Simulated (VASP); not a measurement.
# CsBH2 (P-6m2) in VASP: a series of runs, part 2 of 2

VASP 6.6.1. Earlier steps stand in the parts before.

## 3. Single point, PBE

This run uses another cell than the first one, of 22.55 Å³/atom.

File INCAR:

```
PREC = Accurate ; ENCUT = 500
EDIFF = 1E-6 ; ISMEAR = 0
SIGMA = 0.1 ; LREAL = F
LASPH = T ; NELM = 120
ALGO = Normal ; ISIF = 2
LWAVE = F ; LCHARG = T
GGA = PE ; LELF = T
LVHAR = T ; NBANDS = 15
GGA_COMPAT = F
```

File KPOINTS:

```
regular mesh
0
Gamma
  9 9 2
```

File POSCAR:

```
CsBH2
1.0
    4.1327614783     -0.0000000050      0.0000000000
   -2.0663807348      3.5790764305      0.0000000000
    0.0000000000      0.0000000000      6.0968204901
Cs B H
1 1 2
Direct
    0.0000000000      0.0000000000      0.5000000000
    0.6666666667      0.3333333333      0.0000000000
    0.0000000000      0.0000000000      0.9368123153
    0.0000000000      0.0000000000      0.0631876847
```

Potentials or basis: VASP PAW PBE potentials, release 64 (Cs_sv, B, H).

Run with:

```bash
cat potpaw_PBE.64/Cs_sv/POTCAR potpaw_PBE.64/B/POTCAR potpaw_PBE.64/H/POTCAR > POTCAR
mpirun -np 1 vasp_std > vasp.out
```

OUTCAR:

```text
PREC = Accurate
   ENCUT = 500
   EDIFF = 1E-6
   ISMEAR = 0
   LREAL = F
   LASPH = T
   NELM = 120
   ISIF = 2
   GGA = PE

 ion  position               nearest neighbor table
   1  0.000  0.000  0.500-
   2  0.667  0.333  0.000-
   3  0.000  0.000  0.937-   4 0.77
   4  0.000  0.000  0.063-   3 0.77

  LATTYP: Found a hexagonal cell.
 ALAT       =     4.1327614783
 C/A-ratio  =     1.4752413180

  Lattice vectors:

 A1 = (   4.1327614783,  -0.0000000050,   0.0000000000)
 A2 = (  -2.0663807348,   3.5790764305,   0.0000000000)
 A3 = (   0.0000000000,   0.0000000000,   6.0968204901)

Analysis of symmetry for initial positions (statically):
=====================================================================
 Subroutine PRICEL returns:
 Original cell was already a primitive cell.

 Routine SETGRP: Setting up the symmetry group for a
 hexagonal supercell.

 Subroutine GETGRP returns: Found 12 space group operations
 (whereof 12 operations were pure point group operations)
 out of a pool of 24 trial point group operations.

The static configuration has the point symmetry D_3h.

Analysis of symmetry for dynamics (positions and initial velocities):
=====================================================================
 Subroutine PRICEL returns:
 Original cell was already a primitive cell.

 Routine SETGRP: Setting up the symmetry group for a
 hexagonal supercell.

 Subroutine GETGRP returns: Found 12 space group operations
 (whereof 12 operations were pure point group operations)
 out of a pool of 24 trial point group operations.

The dynamic configuration has the point symmetry D_3h.

 Subroutine INISYM returns: Found 12 space group operations
 (whereof 12 operations are pure point group operations),
 and found     1 'primitive' translations

----------------------------------------------------------------------------------------
[... 126 lines left out ...]
   LRPA    =     F    only Hartree local field effects (RPA)
 non-spin polarized calculation
 Gauss-broadening in eV      SIGMA  =   0.10
  energy-cutoff  :      500.00
  volume of cell :       90.18
 maximum number of plane-waves:      2308
 NGX is ok and might be reduce to    30

 number of electron      14.0000001 magnetization

 Free energy of the ion-electron system (eV)
  ---------------------------------------------------
  ext. energy  EPLUGINS =         0.00000000
  ---------------------------------------------------
  free energy    TOTEN  =        -9.18647489 eV

  energy without entropy =       -9.15598730  energy(sigma->0) =       -9.17123109

 E-fermi :   1.3067     XC(G=0):  -7.5315

 val. band max:        1.2972534838   @ k =   0.1111   0.0000   0.0000
 cond. band min:       1.3067863369   @ k =   0.0000   0.0000   0.0000
 fundamental gap:      0.0095328531
 Fermi energy:         1.3066636713

 k-point     1 :       0.0000    0.0000    0.0000
  band No.  band energies     occupation
      1     -21.8884      2.00000
      2      -8.7515      2.00000
      3      -8.1858      2.00000
      4      -8.1858      2.00000
      5      -7.6528      2.00000
      6      -1.9512      2.00000
      7       1.3068      0.99862
      8       2.0748      0.00000
      9       2.7793      0.00000
     10       2.7793      0.00000
     11       5.3920      0.00000
     12       5.3920      0.00000
     13       6.7811      0.00000
     14       7.4440      0.00000
[... 401 lines left out ...]
      2      -9.0007      2.00000
      3      -8.9942      2.00000
      4      -8.8813      2.00000
      5      -6.0063      2.00000
      6      -3.7153      2.00000
      7       0.5004      2.00000
      8       1.7772      0.00000
      9       3.6037      0.00000
     10       3.8539      0.00000
     11       4.4815      0.00000
     12       5.3379      0.00000
     13       5.6905      0.00000
     14       5.7678      0.00000
     15       8.4014      0.00000

------------------------ aborting loop because EDIFF is reached ----------------------------------------

  FORCE on cell =-STRESS in cart. coord.  units (eV):
  Direction    XX          YY          ZZ          XY          YZ          ZX
  --------------------------------------------------------------------------------------
  -------------------------------------------------------------------------------------
  Total        0.0191846      0.0191846     -0.0261967      0.0000000      0.0000000      0.0000000
  in kB        0.3408384      0.3408384     -0.4654173      0.0000000      0.0000000      0.0000000
  external PRESSURE =       0.0720865 kB  Pullay stress =       0.0000000 kB

 VOLUME and BASIS-vectors are now :
 -----------------------------------------------------------------------------
  energy-cutoff  :      500.00
  volume of cell :       90.18
      direct lattice vectors                 reciprocal lattice vectors
     4.132761478 -0.000000005  0.000000000     0.241968961  0.139700844  0.000000000
    -2.066380735  3.579076430  0.000000000     0.000000000  0.279401689  0.000000000
     0.000000000  0.000000000  6.096820490     0.000000000  0.000000000  0.164019919

 POSITION                                       TOTAL-FORCE (eV/Angst)
 -----------------------------------------------------------------------------------
      0.00000      0.00000      3.04841         0.000000      0.000000      0.000000
      2.06638      1.19303      0.00000         0.000000     -0.000000      0.000000
      0.00000      0.00000      5.71158        -0.000000     -0.000000      0.001166
      0.00000      0.00000      0.38524        -0.000000     -0.000000     -0.001166
 -----------------------------------------------------------------------------------
    total drift:                               -0.000000      0.000000      0.000000

  FREE ENERGIE OF THE ION-ELECTRON SYSTEM (eV)
  ---------------------------------------------------
  free  energy   TOTEN  =        -9.1864748861 eV

  energy  without entropy=       -9.1559872989  energy(sigma->0) =       -9.17123109
```

Run time: 30 s. Hardware: 1 thread of AMD EPYC (Zen 3), shared host; peak memory 0.18 GiB.

Results:

* Free energy: -9.1865 eV
* Pressure: 0.0 GPa
* Band gap on the k mesh: zero (bands 7 and 8 overlap by 0.05 eV)

Levels at points of the mesh, in eV from the Fermi level:
| k point | band 3 | band 4 | band 5 | band 6 | band 7 | band 8 | band 9 | band 10 | band 11 | band 12 |
| --- | --- | --- | --- | --- | --- | --- | --- | --- | --- | --- |
| (0.00, 0.00, 0.00) | -9.49 | -9.49 | -8.96 | -3.26 | 0.00 | 0.77 | 1.47 | 1.47 | 4.09 | 4.09 |
| (0.00, 0.00, 0.50) | -9.49 | -9.49 | -7.96 | -3.16 | -1.47 | 1.34 | 1.49 | 1.49 | 3.88 | 3.88 |

Caveat: the k points lie up to 0.52 Å⁻¹ apart; spin-orbit coupling is left out, which moves the levels of the heavy elements.

The gap in the log of VASP goes by the Fermi energy; the results here count the filled bands.